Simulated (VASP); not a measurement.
# Si31SbC32 (a cell with a defect) in VASP: single point with PBEsol

Aim: the single point of Si31SbC32 (a cell with a defect) with PBEsol.

All numbers are computed with VASP 6.6.1; they aren't measurements. Logs are shortened: lines on timing, memory, paths and dates and some standing lists are left out, and cuts for length are marked.

**1. The cell of the first run**

The cell holds a defect, 64 atoms: a = 8.714 Å, b = 8.714 Å, c = 8.714 Å, α = 90.00°, β = 90.00°, γ = 90.00°.

**2. Single point, PBEsol**

Contents of INCAR:

```
ALGO = Normal ; EDIFF = 1E-6
ENCUT = 520 ; GGA = PS
GGA_COMPAT = False ; ISIF = 2
ISMEAR = -1 ; ISYM = 0
LASPH = True ; LCHARG = False
LREAL = Auto ; LWAVE = False
NBANDS = 166 ; NELECT = 256.0
NELM = 120 ; PREC = Accurate
SIGMA = 0.05
```

Contents of KPOINTS:

```
Automatic mesh
0
Gamma
  1 1 1
  0.25 0.25 0.25
```

Contents of POSCAR:

```
Si31SbC32
1.0
    8.7137060000      0.0000000000      0.0000000000
    0.0000000000      8.7137060000      0.0000000000
    0.0000000000      0.0000000000      8.7137060000
Si Sb C
31 1 32
Direct
    0.0000000000      0.0000000000      0.0000000000
    0.0000000000      0.0000000000      0.5000000000
    0.0000000000      0.5000000000      0.0000000000
    0.0000000000      0.5000000000      0.5000000000
    0.5000000000      0.0000000000      0.0000000000
    0.5000000000      0.0000000000      0.5000000000
    0.5000000000      0.5000000000      0.0000000000
    0.2500000000      0.2500000000      0.0000000000
    0.2500000000      0.2500000000      0.5000000000
    0.2500000000      0.7500000000      0.0000000000
    0.2500000000      0.7500000000      0.5000000000
    0.7500000000      0.2500000000      0.0000000000
    0.7500000000      0.2500000000      0.5000000000
    0.7500000000      0.7500000000      0.0000000000
    0.7500000000      0.7500000000      0.5000000000
    0.2500000000      0.0000000000      0.2500000000
    0.2500000000      0.0000000000      0.7500000000
    0.2500000000      0.5000000000      0.2500000000
    0.2500000000      0.5000000000      0.7500000000
    0.7500000000      0.0000000000      0.2500000000
    0.7500000000      0.0000000000      0.7500000000
    0.7500000000      0.5000000000      0.2500000000
    0.7500000000      0.5000000000      0.7500000000
    0.0000000000      0.2500000000      0.2500000000
    0.0000000000      0.2500000000      0.7500000000
    0.0000000000      0.7500000000      0.2500000000
    0.0000000000      0.7500000000      0.7500000000
    0.5000000000      0.2500000000      0.2500000000
    0.5000000000      0.2500000000      0.7500000000
    0.5000000000      0.7500000000      0.2500000000
    0.5000000000      0.7500000000      0.7500000000
    0.5000000000      0.5000000000      0.5000000000
    0.1250000000      0.1250000000      0.1250000000
    0.1250000000      0.1250000000      0.6250000000
    0.1250000000      0.6250000000      0.1250000000
    0.1250000000      0.6250000000      0.6250000000
    0.6250000000      0.1250000000      0.1250000000
    0.6250000000      0.1250000000      0.6250000000
    0.6250000000      0.6250000000      0.1250000000
    0.6250000000      0.6250000000      0.6250000000
    0.3750000000      0.3750000000      0.1250000000
    0.3750000000      0.3750000000      0.6250000000
    0.3750000000      0.8750000000      0.1250000000
    0.3750000000      0.8750000000      0.6250000000
    0.8750000000      0.3750000000      0.1250000000
    0.8750000000      0.3750000000      0.6250000000
    0.8750000000      0.8750000000      0.1250000000
    0.8750000000      0.8750000000      0.6250000000
    0.3750000000      0.1250000000      0.3750000000
    0.3750000000      0.1250000000      0.8750000000
    0.3750000000      0.6250000000      0.3750000000
    0.3750000000      0.6250000000      0.8750000000
    0.8750000000      0.1250000000      0.3750000000
    0.8750000000      0.1250000000      0.8750000000
    0.8750000000      0.6250000000      0.3750000000
    0.8750000000      0.6250000000      0.8750000000
    0.1250000000      0.3750000000      0.3750000000
    0.1250000000      0.3750000000      0.8750000000
    0.1250000000      0.8750000000      0.3750000000
    0.1250000000      0.8750000000      0.8750000000
    0.6250000000      0.3750000000      0.3750000000
    0.6250000000      0.3750000000      0.8750000000
    0.6250000000      0.8750000000      0.3750000000
    0.6250000000      0.8750000000      0.8750000000
```

Potentials or basis: VASP PAW PBE potentials, release 64 (Si, Sb, C).

The run is started by

```
$ cat potpaw_PBE.64/Si/POTCAR potpaw_PBE.64/Sb/POTCAR potpaw_PBE.64/C/POTCAR > POTCAR
$ mpirun -np 1 vasp_std > vasp.out
```

OUTCAR:

```text
EDIFF = 1E-6
   ENCUT = 520
   GGA = PS
   ISIF = 2
   ISMEAR = -1
   ISYM = 0
   LASPH = True
   LREAL = Auto
   NELECT = 256.0
   NELM = 120
   PREC = Accurate

 ion  position               nearest neighbor table
   1  0.000  0.000  0.000-  33 1.89  47 1.89  54 1.89  60 1.89  16 3.08  17 3.08  20 3.08  21 3.08
                            24 3.08  25 3.08  26 3.08  27 3.08   8 3.08  10 3.08  12 3.08  14 3.08
   2  0.000  0.000  0.500-  34 1.89  48 1.89  53 1.89  59 1.89  16 3.08  17 3.08  20 3.08  21 3.08
                            24 3.08  25 3.08  26 3.08  27 3.08   9 3.08  11 3.08  13 3.08  15 3.08
   3  0.000  0.500  0.000-  35 1.89  45 1.89  56 1.89  58 1.89  18 3.08  19 3.08  22 3.08  23 3.08
                            24 3.08  25 3.08  26 3.08  27 3.08   8 3.08  10 3.08  12 3.08  14 3.08
   4  0.000  0.500  0.500-  36 1.89  46 1.89  55 1.89  57 1.89  18 3.08  19 3.08  22 3.08  23 3.08
                            24 3.08  25 3.08  26 3.08  27 3.08   9 3.08  11 3.08  13 3.08  15 3.08
   5  0.500  0.000  0.000-  37 1.89  43 1.89  50 1.89  64 1.89  16 3.08  17 3.08  20 3.08  21 3.08
                            28 3.08  29 3.08  30 3.08  31 3.08   8 3.08  10 3.08  12 3.08  14 3.08
   6  0.500  0.000  0.500-  38 1.89  44 1.89  49 1.89  63 1.89  16 3.08  17 3.08  20 3.08  21 3.08
                            28 3.08  29 3.08  30 3.08  31 3.08   9 3.08  11 3.08  13 3.08  15 3.08
   7  0.500  0.500  0.000-  39 1.89  41 1.89  52 1.89  62 1.89  18 3.08  19 3.08  22 3.08  23 3.08
                            28 3.08  29 3.08  30 3.08  31 3.08   8 3.08  10 3.08  12 3.08  14 3.08
   8  0.250  0.250  0.000-  33 1.89  41 1.89  50 1.89  58 1.89  16 3.08  17 3.08  18 3.08  19 3.08
                            24 3.08  25 3.08  28 3.08  29 3.08   1 3.08   3 3.08   5 3.08   7 3.08
   9  0.250  0.250  0.500-  34 1.89  42 1.89  49 1.89  57 1.89  17 3.08  18 3.08  19 3.08  24 3.08
[... 77 lines left out ...]
  63  0.625  0.875  0.375-   6 1.89  15 1.89  20 1.89  30 1.89
  64  0.625  0.875  0.875-   5 1.89  14 1.89  21 1.89  31 1.89

IMPORTANT INFORMATION: All symmetrisations will be switched off!
NOSYMM: (Re-)initialisation of all symmetry stuff for point group C_1.

----------------------------------------------------------------------------------------

                                     Primitive cell

  volume of cell :     661.6201

  direct lattice vectors                    reciprocal lattice vectors
     8.713706000  0.000000000  0.000000000     0.114761733  0.000000000  0.000000000
     0.000000000  8.713706000  0.000000000     0.000000000  0.114761733  0.000000000
     0.000000000  0.000000000  8.713706000     0.000000000  0.000000000  0.114761733

  length of vectors
     8.713706000  8.713706000  8.713706000     0.114761733  0.114761733  0.114761733

  position of ions in fractional coordinates (direct lattice)
     0.000000000  0.000000000  0.000000000
     0.000000000  0.000000000  0.500000000
     0.000000000  0.500000000  0.000000000
     0.000000000  0.500000000  0.500000000
     0.500000000  0.000000000  0.000000000
     0.500000000  0.000000000  0.500000000
[... 56 lines left out ...]
     0.625000000  0.875000000  0.375000000
     0.625000000  0.875000000  0.875000000

  ion indices of the primitive-cell ions
   primitive index   ion index
                 1           1
                 2           2
                 3           3
                 4           4
                 5           5
                 6           6
[... 56 lines left out ...]
                63          63
                64          64

----------------------------------------------------------------------------------------

 KPOINTS: Automatic mesh

Automatic generation of k-mesh.
 Grid dimensions read from file:
 generate k-points for:    1    1    1

 Generating k-lattice:

  Cartesian coordinates                     Fractional coordinates (reciprocal lattice)
     0.114761733  0.000000000  0.000000000     1.000000000  0.000000000  0.000000000
     0.000000000  0.114761733  0.000000000     0.000000000  1.000000000  0.000000000
     0.000000000  0.000000000  0.114761733     0.000000000  0.000000000  1.000000000

  Length of vectors
     0.114761733  0.114761733  0.114761733

  Shift w.r.t. Gamma in fractional coordinates (k-lattice)
     0.250000000  0.250000000  0.250000000

 Subroutine IBZKPT returns following result:
 ===========================================

 Found      4 irreducible k-points:

 Following reciprocal coordinates:
            Coordinates               Weight
  0.250000  0.250000  0.250000      2.000000
 -0.250000  0.250000  0.250000      2.000000
 -0.250000 -0.250000  0.250000      2.000000
  0.250000 -0.250000  0.250000      2.000000
   k-points           NKPTS =      4   k-points in BZ     NKDIM =      4   number of bands    NBANDS=    166
   number of dos      NEDOS =    301   number of ions     NIONS =     64
   total plane-waves  NPLWV = 343000
   dimension x,y,z NGX =    70 NGY =   70 NGZ =   70
   dimension x,y,z NGXF=   140 NGYF=  140 NGZF=  140
   ions per type =              31   1  32
   NGX,Y,Z   is equivalent  to a cutoff of  13.36, 13.36, 13.36 a.u.
   NGXF,Y,Z  is equivalent  to a cutoff of  26.71, 26.71, 26.71 a.u.
 SYSTEM =  unknown system
   PREC   = accura    normal or accurate (medium, high low for compatibility)
   ISTART =      0    job   : 0-new  1-cont  2-samecut
   ICHARG =      2    charge: 1-file 2-atom 10-const
   ISPIN  =      1    spin polarized calculation?
   LNONCOLLINEAR =      F non collinear calculations
   LSORBIT =      F    spin-orbit coupling
   LASPH  =      T    aspherical Exc in radial PAW
   ENCUT  =  520.0 eV  38.22 Ry    6.18 a.u.  16.20 16.20 16.20*2*pi/ulx,y,z
   NELM   =    120;   NELMIN=  2; NELMDL= -5     # of ELM steps
   EDIFF  = 0.1E-05   stopping-criterion for ELM
   LREAL  =      T    real-space projection
   EDIFFG = 0.1E-04   stopping-criterion for IOM
   NSW    =      0    number of steps for IOM
   IBRION =     -1    ionic relax: 0-MD 1-quasi-New 2-CG
   NFREE  =      0    steps in history (QN), initial steepest desc. (CG)
   ISIF   =      2    stress and relaxation
   ISYM   =      0    0-nonsym 1-usesym 2-fastsym
   POTIM  = 0.5000    time-step for ionic-motion
   TEBEG  =    0.0;   TEEND  =   0.0 temperature during run
   PSTRESS=    0.0 pullay stress
   NELECT =     256.0000    total number of electrons
   NUPDOWN=      -1.0000    fix difference up-down
   EMIN   =  10.00;   EMAX   =-10.00  energy-range for DOS
   EFERMI =   0.00;   METHOD = LEGACY
   ISMEAR =    -1;   SIGMA  =   0.05  broadening in eV -4-tet -1-fermi 0-gaus
   EFERMI_NEDOS =   21; number of points for ismear=-14 and -15
   IALGO  =     38    algorithm
   IMIX   =      4    mixing-type and parameters
     AMIX     =   0.40;   BMIX     =  1.00
     AMIX_MAG =   1.60;   BMIX_MAG =  1.00
  volume/ion in A,a.u.               =      10.34        69.76
  Fermi-wavevector in a.u.,A,eV,Ry     =   1.192940  2.254330 19.362529  1.423106
  Thomas-Fermi vector in A             =   2.328966
   LORBIT       =      0    0 simple, 1 ext, 2 COOP (PROOUT), +10 PAW based schemes
   GGA     = PS    functional components
   LHFCALC =     F    Hartree Fock is set to
   AEXX    =    0.0000 exact exchange contribution
   IVDW    =     0    specifies the selected vdW correction
   LEPSILON=     F    determine dielectric tensor
   LRPA    =     F    only Hartree local field effects (RPA)
 non-spin polarized calculation
  energy-cutoff  :      520.00
  volume of cell :      661.62
 maximum number of plane-waves:     17779
 NGX is ok and might be reduce to    70

 number of electron     255.9999959 magnetization

 Free energy of the ion-electron system (eV)
  ---------------------------------------------------
  ext. energy  EPLUGINS =         0.00000000
  ---------------------------------------------------
  free energy    TOTEN  =      -512.01094001 eV

  energy without entropy =     -512.01094001  energy(sigma->0) =     -512.01094001

 E-fermi :   9.2186     XC(G=0): -11.5358

 val. band max:        8.0615660138   @ k =  -0.2500  -0.2500   0.2500
 cond. band min:      10.3991191521   @ k =   0.2500  -0.2500   0.2500
 fundamental gap:      2.3375531383
 Fermi energy:         9.2186363144

 k-point     1 :       0.2500    0.2500    0.2500
  band No.  band energies     occupation
      1      -7.5439      2.00000
      2      -6.5144      2.00000
      3      -6.0815      2.00000
      4      -6.0815      2.00000
      5      -5.5290      2.00000
      6      -5.3001      2.00000
[... 132 lines left out ...]
    139      12.4968      0.00000
    140      12.4993      0.00000

 k-point     2 :      -0.2500    0.2500    0.2500
  band No.  band energies     occupation
      1      -7.5439      2.00000
      2      -6.5144      2.00000
      3      -6.0815      2.00000
      4      -6.0815      2.00000
      5      -5.5290      2.00000
      6      -5.3001      2.00000
[... 132 lines left out ...]
    139      12.4968      0.00000
    140      12.4993      0.00000

 k-point     3 :      -0.2500   -0.2500    0.2500
  band No.  band energies     occupation
      1      -7.5439      2.00000
      2      -6.5144      2.00000
      3      -6.0815      2.00000
      4      -6.0815      2.00000
      5      -5.5290      2.00000
      6      -5.3001      2.00000
[... 132 lines left out ...]
    139      12.4968      0.00000
    140      12.4993      0.00000

 k-point     4 :       0.2500   -0.2500    0.2500
  band No.  band energies     occupation
      1      -7.5439      2.00000
      2      -6.5144      2.00000
      3      -6.0815      2.00000
      4      -6.0815      2.00000
      5      -5.5290      2.00000
      6      -5.3001      2.00000
[... 132 lines left out ...]
    139      12.4968      0.00000
    140      12.4993      0.00000
 [bands above 140 left out]

------------------------ aborting loop because EDIFF is reached ----------------------------------------

  FORCE on cell =-STRESS in cart. coord.  units (eV):
  Direction    XX          YY          ZZ          XY          YZ          ZX
  --------------------------------------------------------------------------------------
  -------------------------------------------------------------------------------------
  Total        7.1978836      7.1978833      7.1978671      0.0000149     -0.0000116      0.0000120
  in kB       17.4303736     17.4303728     17.4303336      0.0000362     -0.0000282      0.0000290
  external PRESSURE =      17.4303600 kB  Pullay stress =       0.0000000 kB

 VOLUME and BASIS-vectors are now :
 -----------------------------------------------------------------------------
  energy-cutoff  :      520.00
  volume of cell :      661.62
      direct lattice vectors                 reciprocal lattice vectors
     8.713706000  0.000000000  0.000000000     0.114761733  0.000000000  0.000000000
     0.000000000  8.713706000  0.000000000     0.000000000  0.114761733  0.000000000
     0.000000000  0.000000000  8.713706000     0.000000000  0.000000000  0.114761733

 POSITION                                       TOTAL-FORCE (eV/Angst)
 -----------------------------------------------------------------------------------
      0.00000      0.00000      0.00000         0.000006     -0.000003      0.000002
      0.00000      0.00000      4.35685        -0.000000     -0.000001     -0.000010
      0.00000      4.35685      0.00000        -0.000008     -0.000006      0.000011
      0.00000      4.35685      4.35685         0.000001      0.000004      0.000012
      4.35685      0.00000      0.00000        -0.000004      0.000002      0.000013
      4.35685      0.00000      4.35685        -0.000007     -0.000006      0.000017
[... 56 lines left out ...]
      5.44607      7.62449      3.26764        -0.142389     -0.223502      0.142395
      5.44607      7.62449      7.62449        -0.015375     -0.114286     -0.114277
 -----------------------------------------------------------------------------------
    total drift:                               -0.000002      0.000020      0.000001

  FREE ENERGIE OF THE ION-ELECTRON SYSTEM (eV)
  ---------------------------------------------------
  free  energy   TOTEN  =      -512.0109400103 eV

  energy  without entropy=     -512.0109400095  energy(sigma->0) =     -512.01094001
```

Run time: 12 min. Hardware: 1 thread of Intel Xeon 8481C, shared host; peak memory 0.86 GiB.

What came out:

```
Free energy   : -512.0109 eV
Largest force : 5.529 eV/Å
```

Forces on the atoms (eV/Å):
```
Si   0.000  0.000  0.000
Si   0.000  0.000  0.000
Si   0.000  0.000  0.000
Si   0.000  0.000  0.000
Si   0.000  0.000  0.000
Si   0.000  0.000  0.000
Si   0.000  0.000  0.000
Si  -0.117 -0.117  0.025
Si  -0.551 -0.551 -0.132
Si  -0.117  0.117 -0.025
Si  -0.551  0.551  0.132
Si   0.117 -0.117 -0.025
Si   0.551 -0.551  0.132
Si   0.117  0.117  0.025
Si   0.551  0.551 -0.132
Si  -0.117  0.025 -0.117
Si  -0.117 -0.025  0.117
Si  -0.551 -0.132 -0.551
Si  -0.551  0.132  0.551
Si   0.117 -0.025 -0.117
Si   0.117  0.025  0.117
Si   0.551  0.132 -0.551
Si   0.551 -0.132  0.551
Si   0.025 -0.117 -0.117
Si  -0.025 -0.117  0.117
Si  -0.025  0.117 -0.117
Si   0.025  0.117  0.117
Si  -0.132 -0.551 -0.551
Si   0.132 -0.551  0.551
Si   0.132  0.551 -0.551
Si  -0.132  0.551  0.551
Sb   0.000  0.000  0.000
C    0.039  0.039  0.039
C    0.114  0.114 -0.015
C    0.114 -0.015  0.114
C    0.223 -0.142 -0.142
C   -0.015  0.114  0.114
C   -0.142  0.223 -0.142
C   -0.142 -0.142  0.223
C    3.192  3.192  3.192
C    0.142  0.142  0.224
C   -3.192 -3.192  3.192
C    0.015 -0.114  0.114
C    0.142 -0.223 -0.142
C   -0.114  0.015  0.114
C   -0.223  0.142 -0.142
C   -0.039 -0.039  0.039
C   -0.114 -0.114 -0.015
C    0.142  0.224  0.142
C    0.015  0.114 -0.114
C   -3.192  3.192 -3.192
C    0.142 -0.142 -0.223
C   -0.114  0.114  0.015
C   -0.039  0.039 -0.039
C   -0.224 -0.142  0.142
C   -0.114 -0.015 -0.114
C    0.224  0.142  0.142
C    0.114  0.015 -0.114
C    0.114 -0.114  0.015
C    0.039 -0.039 -0.039
C    3.192 -3.192 -3.192
C   -0.142  0.142 -0.223
C   -0.142 -0.224  0.142
C   -0.015 -0.114 -0.114
```

Caveat: the cell carries a net charge on a neutralising background, which shifts energy and pressure; the cell is charged against a uniform background, so pressure and absolute levels hang on convention; the PAW data sets were made with another functional, which shifts forces and pressure a little; spin-orbit coupling is left out, which moves the levels of the heavy elements.
